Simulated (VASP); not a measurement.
# BiTeP (P1) in VASP: single point with PBE

Aim: the single point of BiTeP with PBE.

Everything below comes from runs of VASP 6.6.1. Logs are shortened: lines on timing, memory, paths and dates and some standing lists are left out, and cuts for length are marked.

### Step 1. The cell of the first run

The typed cell holds 3 atoms: a = 4.081 Å, b = 4.080 Å, c = 6.420 Å, α = 90.08°, β = 90.01°, γ = 119.99°.

### Step 2. Single point, PBE

File POSCAR:

```
BiTeP
1.0
    4.0809090000      0.0005690000     -0.0002710000
   -2.0399620000      3.5329810000     -0.0027280000
   -0.0004260000     -0.0051990000      6.4200860000
Te P Bi
1 1 1
Direct
    0.6974180000      0.2775230000      0.4424980000
    0.3704230000      0.7026750000      0.7107020000
    0.0392190000      0.0136240000      0.0390810000
```

File INCAR.step1:

```
  PREC = Accurate
  ENCUT = 400
  EDIFF = 1E-6
  ISMEAR = -1
  SIGMA = 0.1
  LREAL = False
  LASPH = True
  NELM = 120
  ALGO = Normal
  ISIF = 2
  LWAVE = False
  LCHARG = True
  GGA = PE
  NBANDS = 20
  GGA_COMPAT = False
  NEDOS = 2001
  LORBIT = 11
```

File KPOINTS.step1:

```
Automatic mesh
0
Gamma
  5 5 3
```

File INCAR.step2:

```
  PREC = Accurate
  ENCUT = 400
  EDIFF = 1E-6
  ISMEAR = -5
  SIGMA = 0.1
  LREAL = False
  LASPH = True
  NELM = 120
  ALGO = Normal
  ISIF = 2
  LWAVE = False
  LCHARG = False
  GGA = PE
  LORBIT = 10
  NBANDS = 20
  NEDOS = 2001
  ICHARG = 11
  GGA_COMPAT = False
```

File KPOINTS.step2:

```
Automatic mesh
0
Gamma
  8 8 5
```

Potentials or basis: VASP PAW PBE potentials, release 64 (Te, P, Bi_d).

On the command line:

```console
$ cat potpaw_PBE.64/Te/POTCAR potpaw_PBE.64/P/POTCAR potpaw_PBE.64/Bi_d/POTCAR > POTCAR
$ cp INCAR.step1 INCAR
$ cp KPOINTS.step1 KPOINTS
$ mpirun -np 1 vasp_std > vasp.out
$ cp INCAR.step2 INCAR
$ cp KPOINTS.step2 KPOINTS
$ mpirun -np 1 vasp_std > vasp.out
```

OUTCAR:

```text
PREC = Accurate
   ENCUT = 400
   EDIFF = 1E-6
   ISMEAR = -5
   LREAL = False
   LASPH = True
   NELM = 120
   ISIF = 2
   GGA = PE
   LORBIT = 10
   ICHARG = 11

 ion  position               nearest neighbor table
   1  0.697  0.278  0.442-   2 2.67   2 2.96   2 3.17   3 3.36   3 3.49   3 3.67
   2  0.370  0.703  0.711-   1 2.67   1 2.96   3 3.10   3 3.17   1 3.17   3 3.22
   3  0.039  0.014  0.039-   2 3.10   2 3.17   2 3.22   1 3.36   1 3.49   1 3.67

  LATTYP: Found a triclinic cell.
 ALAT       =     4.0806187341
 B/A-ratio  =     1.0000711447
 C/A-ratio  =     1.5733124160
 COS(alpha) =     0.0001328739
 COS(beta)  =     0.0014693606
 COS(gamma) =     0.5002770388

  Lattice vectors:

 A1 = (   2.0409470000,   3.5335500000,  -0.0029990000)
 A2 = (   4.0809090000,   0.0005690000,  -0.0002710000)
 A3 = (   0.0004260000,   0.0051990000,  -6.4200860000)

Analysis of symmetry for initial positions (statically):
=====================================================================
 Subroutine PRICEL returns:
 Original cell was already a primitive cell.

 Routine SETGRP: Setting up the symmetry group for a
 triclinic supercell.

 Subroutine GETGRP returns: Found  1 space group operations
 (whereof  1 operations were pure point group operations)
 out of a pool of  2 trial point group operations.

The static configuration has the point symmetry C_1 .

Analysis of symmetry for dynamics (positions and initial velocities):
=====================================================================
 Subroutine PRICEL returns:
 Original cell was already a primitive cell.

 Routine SETGRP: Setting up the symmetry group for a
 triclinic supercell.

 Subroutine GETGRP returns: Found  1 space group operations
 (whereof  1 operations were pure point group operations)
 out of a pool of  2 trial point group operations.

The dynamic configuration has the point symmetry C_1 .

 Subroutine INISYM returns: Found  1 space group operations
 (whereof  1 operations are pure point group operations),
 and found     1 'primitive' translations

----------------------------------------------------------------------------------------

                                     Primitive cell

  volume of cell :      92.5707

  direct lattice vectors                    reciprocal lattice vectors
     4.080909000  0.000569000 -0.000271000     0.245023727  0.141478103  0.000130828
    -2.039962000  3.532981000 -0.002728000    -0.000039447  0.283024493  0.000229191
[... 96 lines left out ...]
   ISYM   =      2    0-nonsym 1-usesym 2-fastsym
   POTIM  = 0.5000    time-step for ionic-motion
   TEBEG  =    0.0;   TEEND  =   0.0 temperature during run
   PSTRESS=    0.0 pullay stress
   NELECT =      26.0000    total number of electrons
   NUPDOWN=      -1.0000    fix difference up-down
   EMIN   =  10.00;   EMAX   =-10.00  energy-range for DOS
   EFERMI =   0.00;   METHOD = LEGACY
   ISMEAR =    -5;   SIGMA  =   0.10  broadening in eV -4-tet -1-fermi 0-gaus
   EFERMI_NEDOS =   21; number of points for ismear=-14 and -15
   IALGO  =     38    algorithm
   IMIX   =      4    mixing-type and parameters
     AMIX     =   0.40;   BMIX     =  1.00
     AMIX_MAG =   1.60;   BMIX_MAG =  1.00
  volume/ion in A,a.u.               =      30.86       208.23
  Fermi-wavevector in a.u.,A,eV,Ry     =   1.072115  2.026004 15.638952  1.149431
  Thomas-Fermi vector in A             =   2.207875
   LORBIT       =     10    0 simple, 1 ext, 2 COOP (PROOUT), +10 PAW based schemes
   GGA     = PE    functional components
   LHFCALC =     F    Hartree Fock is set to
   AEXX    =    0.0000 exact exchange contribution
   IVDW    =     0    specifies the selected vdW correction
   LEPSILON=     F    determine dielectric tensor
   LRPA    =     F    only Hartree local field effects (RPA)
 non-spin polarized calculation
 Fermi weights with tetrahedron method with Bloechl corrections
  energy-cutoff  :      400.00
  volume of cell :       92.57
 maximum number of plane-waves:      1707

 number of electron      25.9999998 magnetization

 Free energy of the ion-electron system (eV)
  ---------------------------------------------------
  ext. energy  EPLUGINS =         0.00000000
  ---------------------------------------------------
  free energy    TOTEN  =       -11.35807199 eV

  energy without entropy =      -11.35807199  energy(sigma->0) =      -11.35807199

 E-fermi :   5.5250     XC(G=0):  -9.3630

 val. band max:        5.7823188153   @ k =   0.0000   0.2500   0.2000
 cond. band min:       5.3504195326   @ k =   0.2500   0.1250   0.4000
 fundamental gap:     -0.4318992828
 Fermi energy:         5.5249851605

 k-point     1 :       0.0000    0.0000    0.0000
  band No.  band energies     occupation
      1     -17.3037      2.00000
      2     -17.3015      2.00000
      3     -17.2973      2.00000
      4     -17.2863      2.00000
      5     -17.2821      2.00000
      6      -7.4396      2.00000
[... 541 lines left out ...]
     19      12.8072      0.00000
     20      13.7781      0.00000

 [... further k-points ...]

------------------------ aborting loop because EDIFF is reached ----------------------------------------

  FORCE on cell =-STRESS in cart. coord.  units (eV):
  Direction    XX          YY          ZZ          XY          YZ          ZX
  --------------------------------------------------------------------------------------
  -------------------------------------------------------------------------------------
  Total       -2.9337700     -2.7811009     -4.0852249     -0.4040002     -0.5078020      0.0393124
  in kB      -50.7765170    -48.1341812    -70.7054384     -6.9922741     -8.7888346      0.6804025
  external PRESSURE =     -56.5387122 kB  Pullay stress =       0.0000000 kB

 VOLUME and BASIS-vectors are now :
 -----------------------------------------------------------------------------
  energy-cutoff  :      400.00
  volume of cell :       92.57
      direct lattice vectors                 reciprocal lattice vectors
     4.080909000  0.000569000 -0.000271000     0.245023727  0.141478103  0.000130828
    -2.039962000  3.532981000 -0.002728000    -0.000039447  0.283024493  0.000229191
    -0.000426000 -0.005199000  6.420086000     0.000010326  0.000126234  0.155761256

 POSITION                                       TOTAL-FORCE (eV/Angst)
 -----------------------------------------------------------------------------------
      2.27977      0.97858      2.83993        -0.036923     -0.032496      0.203522
      0.07793      2.47905      4.56075        -0.049758      0.155071      0.375626
      0.13224      0.04795      0.25086         0.086681     -0.122575     -0.579148
 -----------------------------------------------------------------------------------
    total drift:                                0.000245     -0.002616      0.003356

  FREE ENERGIE OF THE ION-ELECTRON SYSTEM (eV)
  ---------------------------------------------------
  free  energy   TOTEN  =       -11.3580719917 eV

  energy  without entropy=      -11.3580719917  energy(sigma->0) =      -11.35807199

 total charge

# of ion       s       p       d       tot
------------------------------------------
    1        1.428   1.775   0.041   3.244
    2        1.142   1.206   0.000   2.349
    3        1.564   1.146   9.912  12.621
--------------------------------------------------
tot          4.134   4.127   9.953  18.214
```

OUTCAR.step1:

```text
PREC = Accurate
   ENCUT = 400
   EDIFF = 1E-6
   ISMEAR = -1
   LREAL = False
   LASPH = True
   NELM = 120
   ISIF = 2
[... 783 lines left out ...]
    total drift:                               -0.000613      0.000349     -0.000612

  FREE ENERGIE OF THE ION-ELECTRON SYSTEM (eV)
  ---------------------------------------------------
  free  energy   TOTEN  =       -11.4297081961 eV

  energy  without entropy=      -11.3523881204  energy(sigma->0) =      -11.39104816

 total charge

# of ion       s       p       d       tot
------------------------------------------
    1        1.424   1.780   0.041   3.246
    2        1.141   1.200   0.000   2.341
    3        1.564   1.151   9.911  12.626
--------------------------------------------------
tot          4.129   4.131   9.953  18.213
```

Run time: 2.2 min. Hardware: 1 thread of Intel Xeon 8481C, shared host; peak memory 0.33 GiB.

What came out:

```yaml
Valence_electrons_inside_the_program's_atomic_spheres: Te 3.24; P 2.35; Bi 12.62
```

Caveat: spin-orbit coupling is left out, which moves the levels of the heavy elements.
